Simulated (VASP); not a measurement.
# TiO2 (R-3m) in VASP: notebook, part 2 of 3

VASP 6.6.1. Earlier steps stand in the parts before.

## (3) Relaxation of cell and atoms, PBEsol, target pressure 6 GPa, at which the enthalpy is minimised

File INCAR:

```
SYSTEM = TiO2
ALGO = Normal ; EDIFF = 1E-6
EDIFFG = -0.01 ; ENCUT = 600
GGA = PS ; IBRION = 2
ISIF = 3 ; ISMEAR = 0
LASPH = .TRUE. ; LCHARG = .FALSE.
LREAL = .FALSE. ; LWAVE = .FALSE.
NELM = 100 ; NSW = 60
PREC = Accurate ; PSTRESS = 60.0
SIGMA = 0.01
```

File KPOINTS:

```
k-points
0
G
  5 5 5
  0 0 0
```

File POSCAR:

```
TiO2
1.0
    1.4973300000      0.8644800000      6.9815400000
   -1.4973300000      0.8644800000      6.9815400000
    0.0000000000     -1.7289700000      6.9815400000
Ti O
1 2
Direct
    0.0000000000      0.0000000000      0.0000000000
    0.6204700000      0.6204700000      0.6204700000
    0.3795300000      0.3795300000      0.3795300000
```

Potentials or basis: VASP PAW PBE potentials, release 64 (Ti_sv, O).

Started as:

```
cat potpaw_PBE.64/Ti_sv/POTCAR potpaw_PBE.64/O/POTCAR > POTCAR
mpirun -np 1 vasp_std > vasp.out
```

OUTCAR:

```text
SYSTEM = TiO2
   EDIFF = 1E-6
   EDIFFG = -0.01
   ENCUT = 600
   GGA = PS
   IBRION = 2
   ISIF = 3
   ISMEAR = 0
   LASPH = .TRUE.
   LREAL = .FALSE.
   NELM = 100
   NSW = 60
   PREC = Accurate
   PSTRESS = 60.0

 ion  position               nearest neighbor table
   1  0.000  0.000  0.000-   2 1.98   3 1.98   2 1.98   2 1.98   3 1.98   3 1.98
   2  0.620  0.620  0.620-   1 1.98   1 1.98   1 1.98
   3  0.380  0.380  0.380-   1 1.98   1 1.98   1 1.98

  LATTYP: Found a trigonal (rhomboedric) cell.
 ALAT       =     7.1924421145
 COS(alpha) =     0.9133213184

  Lattice vectors:

 A1 = (   1.4973300000,   0.8644800000,   6.9815400000)
 A2 = (  -1.4973300000,   0.8644800000,   6.9815400000)
 A3 = (   0.0000000000,  -1.7289700000,   6.9815400000)

Analysis of symmetry for initial positions (statically):
=====================================================================
 Subroutine PRICEL returns:
 Original cell was already a primitive cell.

 Routine SETGRP: Setting up the symmetry group for a
 trigonal (rhombohedral) supercell.

 Subroutine GETGRP returns: Found 12 space group operations
 (whereof 12 operations were pure point group operations)
 out of a pool of 12 trial point group operations.

The static configuration has the point symmetry D_3d.

Analysis of symmetry for dynamics (positions and initial velocities):
=====================================================================
 Subroutine PRICEL returns:
 Original cell was already a primitive cell.

 Routine SETGRP: Setting up the symmetry group for a
 trigonal (rhombohedral) supercell.

 Subroutine GETGRP returns: Found 12 space group operations
 (whereof 12 operations were pure point group operations)
 out of a pool of 12 trial point group operations.

The dynamic configuration has the point symmetry D_3d.

 Subroutine INISYM returns: Found 12 space group operations
 (whereof 12 operations are pure point group operations),
 and found     1 'primitive' translations

----------------------------------------------------------------------------------------

                                     Primitive cell

  volume of cell :      54.2221

  direct lattice vectors                    reciprocal lattice vectors
     1.497330000  0.864480000  6.981540000     0.333927725  0.192793383  0.047745050
    -1.497330000  0.864480000  6.981540000    -0.333927725  0.192793383  0.047745050
     0.000000000 -1.728970000  6.981540000     0.000000000 -0.385586767  0.047744774

  length of vectors
     7.192442115  7.192442115  7.192443120     0.388531342  0.388531342  0.388531489

  position of ions in fractional coordinates (direct lattice)
     0.000000000  0.000000000  0.000000000
     0.620470000  0.620470000  0.620470000
     0.379530000  0.379530000  0.379530000

  ion indices of the primitive-cell ions
   primitive index   ion index
                 1           1
                 2           2
                 3           3

----------------------------------------------------------------------------------------

 KPOINTS: k-points

Automatic generation of k-mesh.
 Grid dimensions read from file:
 generate k-points for:    5    5    5

 Generating k-lattice:

  Cartesian coordinates                     Fractional coordinates (reciprocal lattice)
     0.066785545  0.038558677  0.009549010     0.200000000  0.000000000  0.000000000
    -0.066785545  0.038558677  0.009549010     0.000000000  0.200000000  0.000000000
     0.000000000 -0.077117353  0.009548955     0.000000000  0.000000000  0.200000000

  Length of vectors
     0.077706268  0.077706268  0.077706298

  Shift w.r.t. Gamma in fractional coordinates (k-lattice)
     0.000000000  0.000000000  0.000000000

 Subroutine IBZKPT returns following result:
 ===========================================

 Found     19 irreducible k-points:

 Following reciprocal coordinates:
            Coordinates               Weight
  0.000000  0.000000  0.000000      1.000000
  0.200000  0.000000 -0.000000      6.000000
  0.400000 -0.000000  0.000000      6.000000
  0.200000  0.200000 -0.000000      6.000000
  0.400000  0.200000 -0.000000     12.000000
 -0.400000  0.200000  0.000000     12.000000
[... 11 lines left out ...]
  0.400000  0.400000  0.400000      2.000000
 -0.400000  0.400000  0.400000      6.000000
   k-points           NKPTS =     19   k-points in BZ     NKDIM =     19   number of bands    NBANDS=     16
   number of dos      NEDOS =    301   number of ions     NIONS =      3
   total plane-waves  NPLWV = 216000
   dimension x,y,z NGX =    60 NGY =   60 NGZ =   60
   dimension x,y,z NGXF=   120 NGYF=  120 NGZF=  120
   ions per type =               1   2
   NGX,Y,Z   is equivalent  to a cutoff of  13.87, 13.87, 13.87 a.u.
   NGXF,Y,Z  is equivalent  to a cutoff of  27.74, 27.74, 27.74 a.u.
 SYSTEM =  TiO2
   PREC   = accura    normal or accurate (medium, high low for compatibility)
   ISTART =      0    job   : 0-new  1-cont  2-samecut
   ICHARG =      2    charge: 1-file 2-atom 10-const
   ISPIN  =      1    spin polarized calculation?
   LNONCOLLINEAR =      F non collinear calculations
   LSORBIT =      F    spin-orbit coupling
   LASPH  =      T    aspherical Exc in radial PAW
   ENCUT  =  600.0 eV  44.10 Ry    6.64 a.u.  14.37 14.37 14.37*2*pi/ulx,y,z
   NELM   =    100;   NELMIN=  2; NELMDL= -5     # of ELM steps
   EDIFF  = 0.1E-05   stopping-criterion for ELM
   LREAL  =      F    real-space projection
   EDIFFG = -.1E-01   stopping-criterion for IOM
   NSW    =     60    number of steps for IOM
   IBRION =      2    ionic relax: 0-MD 1-quasi-New 2-CG
   NFREE  =      1    steps in history (QN), initial steepest desc. (CG)
   ISIF   =      3    stress and relaxation
   ISYM   =      2    0-nonsym 1-usesym 2-fastsym
   POTIM  = 0.5000    time-step for ionic-motion
   TEBEG  =    0.0;   TEEND  =   0.0 temperature during run
   PSTRESS=   60.0 pullay stress
   NELECT =      24.0000    total number of electrons
   NUPDOWN=      -1.0000    fix difference up-down
   EMIN   =  10.00;   EMAX   =-10.00  energy-range for DOS
   EFERMI =   0.00;   METHOD = LEGACY
   ISMEAR =     0;   SIGMA  =   0.01  broadening in eV -4-tet -1-fermi 0-gaus
   EFERMI_NEDOS =   21; number of points for ismear=-14 and -15
   IALGO  =     38    algorithm
   IMIX   =      4    mixing-type and parameters
     AMIX     =   0.40;   BMIX     =  1.00
     AMIX_MAG =   1.60;   BMIX_MAG =  1.00
  volume/ion in A,a.u.               =      18.07       121.97
  Fermi-wavevector in a.u.,A,eV,Ry     =   1.247632  2.357682 21.178619  1.556585
  Thomas-Fermi vector in A             =   2.381755
   LORBIT       =      0    0 simple, 1 ext, 2 COOP (PROOUT), +10 PAW based schemes
   GGA     = PS    functional components
   LHFCALC =     F    Hartree Fock is set to
   AEXX    =    0.0000 exact exchange contribution
   IVDW    =     0    specifies the selected vdW correction
   LEPSILON=     F    determine dielectric tensor
   LRPA    =     F    only Hartree local field effects (RPA)
 conjugate gradient relaxation of ions
 non-spin polarized calculation
 Gauss-broadening in eV      SIGMA  =   0.01
  energy-cutoff  :      600.00
  volume of cell :       54.22
 maximum number of plane-waves:      1828
 NGX is ok and might be reduce to    60

--------------------------------------- Ionic step        1  -------------------------------------------

 number of electron      23.9999998 magnetization

 Free energy of the ion-electron system (eV)
  ---------------------------------------------------
  ext. energy  EPLUGINS =         0.00000000
  ---------------------------------------------------
  free energy    TOTEN  =       -27.63055822 eV

  energy without entropy =      -27.63055822  energy(sigma->0) =      -27.63055822

------------------------ aborting loop because EDIFF is reached ----------------------------------------

  FORCE on cell =-STRESS in cart. coord.  units (eV):
  Direction    XX          YY          ZZ          XY          YZ          ZX
  --------------------------------------------------------------------------------------
  -------------------------------------------------------------------------------------
  Total       -1.5897112     -1.5897092     -0.8527199      0.0000000      0.0000004     -0.0000000
  in kB      -46.9734201    -46.9733609    -25.1965063      0.0000000      0.0000120     -0.0000000
  external PRESSURE =     -99.7144291 kB  Pullay stress =      60.0000000 kB
[... 1193 lines left out ...]
      3     -31.1305      2.00000
      4     -30.9144      2.00000
      5     -15.8092      2.00000
      6     -14.8346      2.00000
[... 8 lines left out ...]
     15       5.5381      0.00000
     16       7.3034      0.00000

[... ionic steps 4 to 13 ...]

--------------------------------------- Ionic step       14  -------------------------------------------

 number of electron      24.0000000 magnetization

------------------------ aborting loop because EDIFF is reached ----------------------------------------
[... 73 lines left out ...]
--------------------------------------- Ionic step       16  -------------------------------------------

 number of electron      24.0000001 magnetization

 Free energy of the ion-electron system (eV)
  ---------------------------------------------------
  ext. energy  EPLUGINS =         0.00000000
  ---------------------------------------------------
  free energy    TOTEN  =       -27.58786015 eV

  energy without entropy =      -27.58786015  energy(sigma->0) =      -27.58786015

 E-fermi :   3.5136     XC(G=0): -10.9036

 val. band max:        3.3470068816   @ k =   0.2000   0.0000  -0.0000
 cond. band min:       5.7658172664   @ k =   0.0000   0.0000   0.0000
 fundamental gap:      2.4188103848
 Fermi energy:         3.5136404444
[... 393 lines left out ...]
  energy  without entropy=      -27.5878601453  energy(sigma->0) =      -27.58786015

  enthalpy is  TOTEN    =       -26.3126735588 eV   P V=        1.2751865866

 reached required accuracy - stopping structural energy minimisation
```

OSZICAR:

```text
N       E                     dE             d eps       ncg     rms          rms(c)
DAV:   1     0.286903778290E+03    0.28690E+03   -0.13886E+04   608   0.172E+03
DAV:   2    -0.919315862953E+01   -0.29610E+03   -0.29194E+03   776   0.442E+02
DAV:   3    -0.339682571722E+02   -0.24775E+02   -0.24610E+02   672   0.143E+02
[... 184 lines left out ...]
DAV:   2    -0.275881663620E+02    0.67102E-03   -0.42011E-03   632   0.737E-01    0.144E-01
DAV:   3    -0.275879532043E+02    0.21316E-03   -0.10999E-03   792   0.339E-01    0.653E-02
DAV:   4    -0.275878584390E+02    0.94765E-04   -0.34605E-04   784   0.185E-01    0.143E-02
DAV:   5    -0.275878601334E+02   -0.16945E-05   -0.29983E-05   696   0.633E-02    0.490E-03
DAV:   6    -0.275878601453E+02   -0.11901E-07   -0.14964E-06   512   0.125E-02
  16 F= -.26312674E+02 E0= -.26312674E+02  d E =-.821285E-03
```

It took 14 min on 1 thread of AMD EPYC 9R45 (Zen 5), shared host; peak memory 0.5 GiB.

Results:

```yaml
Free_energy: -27.5879 eV
Relaxed_volume: 11.35 Å³/atom
Relaxed_cell: a = 4.882 Å, b = 4.882 Å, c = 4.882 Å, α = 34.93°, β = 34.93°, γ = 34.93°
Space_group_after_relaxing_to_0.1_Å: R-3m (No. 166)
Energy_change_on_relaxing_the_run_minimises_the_enthalpy: +14.2 meV/atom
Ionic_steps: 16
Pressure_after_relaxing: 6.0 GPa
Largest_force_after_relaxing: 0.005 eV/Å
Band_gap_on_the_k_mesh: 2.42 eV (least direct gap 2.67 eV)
```

Forces on the atoms (eV/Å):
```
Ti   0.000  0.000  0.000
O    0.000  0.000  0.005
O    0.000  0.000 -0.005
```

Step by step:
```tsv
step	energy change (eV)	largest force (eV/Å)	pressure (GPa)	volume (Å³)
1	0.0000	0.3983	-3.97	54.22
2	0.5678	3.0312	28.25	45.86
3	0.0069	0.6345	5.04	51.05
4	0.0100	0.6668	5.34	50.96
5	0.0083	0.4847	5.39	49.88
6	0.0384	0.0042	5.98	46.72
7	0.2250	0.6747	9.43	40.70
8	0.1223	0.3108	8.11	43.25
9	0.1120	0.3576	7.55	42.96
10	0.0843	0.4739	5.88	42.05
11	0.0412	0.6193	3.00	40.19
12	0.0100	0.6434	-0.70	36.21
13	0.0403	0.0058	6.53	34.14
14	0.0423	0.0113	6.71	34.08
15	0.0423	0.0003	6.21	34.06
16	0.0427	0.0053	6.00	34.05
```

Final structure:
```xyz
3
Lattice="1.4651 0.8459 4.5791 -1.4651 0.8459 4.5791 0.0000 -1.6918 4.5791" Properties=species:S:1:pos:R:3 pbc="T T T"
Ti    0.0000    0.0000    0.0000
O     0.0000    0.0000    8.1934
O     0.0000    0.0000    5.5440
```

Levels at points of the mesh, in eV from the valence-band top:
```
           k point  band 8  band 9  band 10  band 11  band 12  band 13  band 14  band 15  band 16
(0.00, 0.00, 0.00)   -4.15   -4.15    -0.64    -0.64    -0.25     2.42     2.42     4.12     6.92
```

Caveat: the k points lie up to 0.50 Å⁻¹ apart in the final cell; the cell is relaxed towards a set pressure, so the run minimises the enthalpy, not the energy; the volume moved by over 15 % at a fixed basis, so the end points are rough; the PAW data sets were made with another functional, which shifts forces and pressure a little.

[end of part 2 of 3]
